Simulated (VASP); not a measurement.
Here is a VASP 6.6.1 calculation.

INCAR

```
SYSTEM = Zr
PREC = Accurate ; ENCUT = 400
EDIFF = 1E-6 ; ISMEAR = 0
SIGMA = 0.1 ; LREAL = .FALSE.
LASPH = .TRUE. ; NELM = 120
ALGO = Normal ; ISIF = 2
LWAVE = .FALSE. ; LCHARG = .FALSE.
GGA = CA ; NBANDS = 19
GGA_COMPAT = .FALSE.
```

Contents of KPOINTS:

```
Automatic mesh
0
G
  12 12 12
  0 0 0
```

File POSCAR:

```
Zr
1.0
   -1.6165239216      2.7999015638      0.0000000000
   -3.2330478432      0.0000000000      0.0000000000
   -1.6165239216      0.9333005213      7.7765134945
Zr
2
Direct
    0.7805732300      0.7805732300      0.6582803100
    0.2194267700      0.2194267700      0.3417196900
```

Potentials or basis: VASP PAW LDA potentials, release 64 (Zr_sv).

Launch:

```console
$ cat potpaw_LDA.64/Zr_sv/POTCAR > POTCAR
$ mpirun -np 1 vasp_std > vasp.out
```

Predict the largest force.

0.692 eV/Å.

What does it give for the pressure?

-7.7 GPa.

Estimate the band gap on the k mesh.

zero (bands 12 and 13 overlap by 1.06 eV).

Forces on the atoms (eV/Å):
```
Zr   0.000  0.000 -0.692
Zr   0.000  0.000  0.692
```

The LDA single point behind this (2 atoms in its input) took 95 s of wall time on one MPI rank of Intel Xeon (Emerald Rapids). The host was shared with other jobs, which can slow a run.
